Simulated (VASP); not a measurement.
# BeS2: single point with PBE

BeS2:

```
Be S
1.0
    -1.97241    1.97241    3.95280
     1.97241   -1.97241    3.95280
     1.97241    1.97241   -3.95280
Be S
1 2
Direct
  0.71250 0.71250 0.00000
  0.80172 0.30172 0.50000
  0.30172 0.80172 0.50000
```

The cell was generated, and may not be a known phase.

| Property | Result |
| --- | --- |
| Program | VASP 6.6.1 |
| Task | single point |
| Functional | PBE |
| Potentials or basis | VASP PAW PBE potentials, release 64 (Be, S) |
| Cutoff | 600 eV |
| k mesh | 6 × 6 × 6 |
| Occupations | gaussian, width 0.2 eV |
| Spin | no spin polarisation |
| Dipole correction | no |
| Further INCAR settings | ALGO = Normal; EDIFF = 1e-06; NBANDS = 14 |

| Item | Value |
| --- | --- |
| Pressure | 0.6 GPa |
| Largest force | 0.021 eV/Å |
| Band gap on the k mesh | zero (bands 7 and 8 overlap by 3.22 eV) |

Forces on the atoms (eV/Å):
```
Be   0.000  0.000 -0.021
S    0.000  0.000  0.011
S    0.000  0.000  0.011
```

Stress tensor (GPa, compression positive):
```
0.67 0.00 0.00
0.00 0.67 0.00
0.00 0.00 0.44
```

Levels at points of the mesh, in eV from the Fermi level:
```tsv
k point	band 3	band 4	band 5	band 6	band 7	band 8	band 9	band 10	band 11	band 12
(0.00, 0.00, 0.00)	-5.33	-5.33	-3.15	-0.79	0.60	0.60	1.72	2.65	5.77	5.77
(0.50, 0.00, 0.00)	-4.36	-3.60	-2.75	-2.55	-2.05	-1.71	3.83	7.10	7.25	7.56
(0.50, 0.50, 0.00)	-7.73	-5.49	-2.82	-1.58	1.50	1.66	2.58	6.68	6.92	7.51
(0.50, 0.50, 0.50)	-5.48	-5.48	-5.02	0.10	0.70	0.70	2.13	5.73	7.66	7.69
```

It took 44 s on 1 thread of Intel Xeon 8481C (shared host), peak memory 0.23 GiB.
